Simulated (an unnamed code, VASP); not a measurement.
**MnO in VASP and in the unnamed code**

Contents of INCAR:

```
PREC     = Accurate       # precision mode
ENCUT    = 600            # plane-wave cutoff, eV
EDIFF    = 1E-6           # SCF threshold, eV
ISMEAR   = 0              # smearing method
SIGMA    = 0.1            # smearing width, eV
LREAL    = F              # projectors in reciprocal space
LASPH    = T              # aspherical terms in the spheres
NELM     = 150            # most SCF steps
ALGO     = Fast           # electronic algorithm
ISIF     = 3              # what is computed and relaxed
LWAVE    = F              # write WAVECAR
LCHARG   = F              # write CHGCAR
ISPIN    = 2              # spin polarisation
MAGMOM   = 4 4 4 4 0 0 0 0 # initial moments
LORBIT   = 11             # projections on sites
LMAXMIX  = 4              # l up to which the mixer works
GGA      = PE             # functional
IBRION   = 2              # ionic algorithm
NSW      = 90             # ionic steps
EDIFFG   = -0.04          # ionic threshold
```

File KPOINTS:

```
Automatic mesh
0
Gamma
  4 4 4
```

File POSCAR:

```
MnO
1.0
   -3.0242472700      3.0242472700      3.0242472700
    3.0242472700     -3.0242472700      3.0242472700
    3.0242472700      3.0242472700     -3.0242472700
Mn O
4 4
Direct
    0.3171980400      0.3171980400      0.3171980400
    0.0000000000      0.0000000000      0.6828019600
    0.0000000000      0.6828019600      0.0000000000
    0.6828019600      0.0000000000      0.0000000000
    0.6828019600      0.6828019600      0.6828019600
    0.0000000000      0.0000000000      0.3171980400
    0.0000000000      0.3171980400      0.0000000000
    0.3171980400      0.0000000000      0.0000000000
```

Input for the unnamed code:

```yaml
crystal:
  lattice:
    - [-3.02424727, 3.02424727, 3.02424727]
    - [3.02424727, -3.02424727, 3.02424727]
    - [3.02424727, 3.02424727, -3.02424727]
  atoms:
    - { symbol: Mn, position: [0.31719804, 0.31719804, 0.31719804], spin: 4.0 }
    - { symbol: Mn, position: [0.0, 0.0, 0.68280196], spin: 4.0 }
    - { symbol: Mn, position: [0.0, 0.68280196, 0.0], spin: 4.0 }
    - { symbol: Mn, position: [0.68280196, 0.0, 0.0], spin: 4.0 }
    - { symbol: O, position: [0.68280196, 0.68280196, 0.68280196] }
    - { symbol: O, position: [0.0, 0.0, 0.31719804] }
    - { symbol: O, position: [0.0, 0.31719804, 0.0] }
    - { symbol: O, position: [0.31719804, 0.0, 0.0] }
basis:
  ecutwfc: 420
kpoints:
  mp_grid: { grid: [4, 4, 4] }
hamiltonian:
  xc: pbe
scf:
  occupations: { method: gaussian, width: 0.1 }
  lower_state_search: "off"
output:
  forces: true
  stress: true
  eigenvalues: true
  populations: true
magnetization:
  spin_polarized: true
relax:
  adjacent_minimum: "off"
  f_tol: 0.04
  max_steps: 70
  cell: { stress_tol: 0.4 }
```

Alike in both runs: task relaxation of cell and atoms; functional PBE; k mesh 4 × 4 × 4; occupations gaussian, width 0.1 eV; collinear spin.

|  | VASP | unnamed code |
| --- | --- | --- |
| version | VASP 6.6.1 | unnamed code |
| potentials or method | VASP PAW PBE potentials, release 64 (Mn_pv, O), cutoff 600 eV | scalar-relativistic, plane waves, PAW |
| valence electrons in the cell | 76 | 84 |

```csv
,VASP,unnamed code,unnamed code less VASP
"gap on the k mesh at the Fermi level, each at its own relaxed structure (eV)",none,none,-
net moment per atom (μB),2.48,2.47,-0.010
size of the moment on the site where the two differ most (μB),4.40,3.81,-0.591
relaxed volume (Å³/atom),17.18,17.03,-0.148
relaxed length of the cell vector where the two differ most in proportion (Å),5.631,5.615,-0.0162
```

Site moments also hang on the region over which each program counts them. A gap of «none» marks a metal or a gap that the smearing closes. VASP's potentials hold 76 valence electrons a cell and the unnamed code's 84, so a difference there can come from the potentials and not from the codes.

The k mesh is coarse, so the values compare programs but aren't converged. Noted on VASP's run: the volume moved by over 15 %.

Cost of the runs:

- unnamed code: 105 s of wall time on 1 thread of an Arm Neoverse V2, started by `dft run input.yaml --threads 1 --pin off --max-ram 2560MiB --backend cpu --events-out ev --progress --plain --runs-dir out`.

Each run was timed once on a host shared with other jobs, which can slow it. The unnamed code's time covers its whole relaxation, of 11 steps. The unnamed code was a development build. These times show the scale of the cost.
